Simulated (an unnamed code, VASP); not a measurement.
## One calculation of Sr, two programs

Contents of INCAR:

```
SYSTEM = Sr
  PREC = Accurate
  ENCUT = 520
  EDIFF = 1E-6
  ISMEAR = -1
  SIGMA = 0.1
  LREAL = .FALSE.
  LASPH = .TRUE.
  NELM = 80
  ALGO = Normal
  ISIF = 2
  LWAVE = .FALSE.
  LCHARG = .TRUE.
  LELF = .TRUE.
  LVHAR = .TRUE.
  NBANDS = 11
```

Contents of KPOINTS:

```
Automatic mesh
0
G
  11 11 11
  0 0 0
```

Contents of POSCAR:

```
Sr
1.0
   -2.3747998075      2.3747998075      2.3747998075
    2.3747998075     -2.3747998075      2.3747998075
    2.3747998075      2.3747998075     -2.3747998075
Sr
1
Direct
    0.0000000000      0.0000000000      0.0000000000
```

Input for the unnamed code:

```yaml
crystal:
  lattice:
    - [-2.3747998075, 2.3747998075, 2.3747998075]
    - [2.3747998075, -2.3747998075, 2.3747998075]
    - [2.3747998075, 2.3747998075, -2.3747998075]
  atoms:
    - { symbol: Sr, position: [0.0, 0.0, 0.0] }
hamiltonian:
  xc: lda
  pseudopotentials:
    kind: paw
    paw:
      Sr: "pseudopotentials/Sr.paw"
basis:
  ecutwfc: 420
  fft_grid_basis: typed
kpoints:
  mp_grid: { grid: [11, 11, 11], shift: [0, 0, 0] }
magnetization:
  spin_polarized: false
scf:
  occupations: { method: fermi_dirac, width: 0.1 }
  lower_state_search: "off"
output:
  stress: true
  write_density: true
  write_potential: true
  elf: true
  volumetric_format: npy
```

Alike in both runs: task single point; functional LDA; k mesh 11 × 11 × 11; occupations fermi-dirac, width 0.1 eV; no spin polarisation.

|  | VASP | unnamed code |
| --- | --- | --- |
| version | VASP 6.6.1 | unnamed code |
| potentials or method | VASP PAW LDA potentials, release 64 (Sr_sv), cutoff 520 eV | plane waves (420 eV) with PAW, scalar-relativistic |
| valence electrons in the cell | 10 | 10 |

|  | VASP | unnamed code | unnamed code less VASP |
| --- | --- | --- | --- |
| pressure (GPa) | -1.3 | -1.3 | +0.01 |

LDA's correlation is that of Perdew and Zunger in VASP and of Perdew and Wang (1992) in the unnamed code.
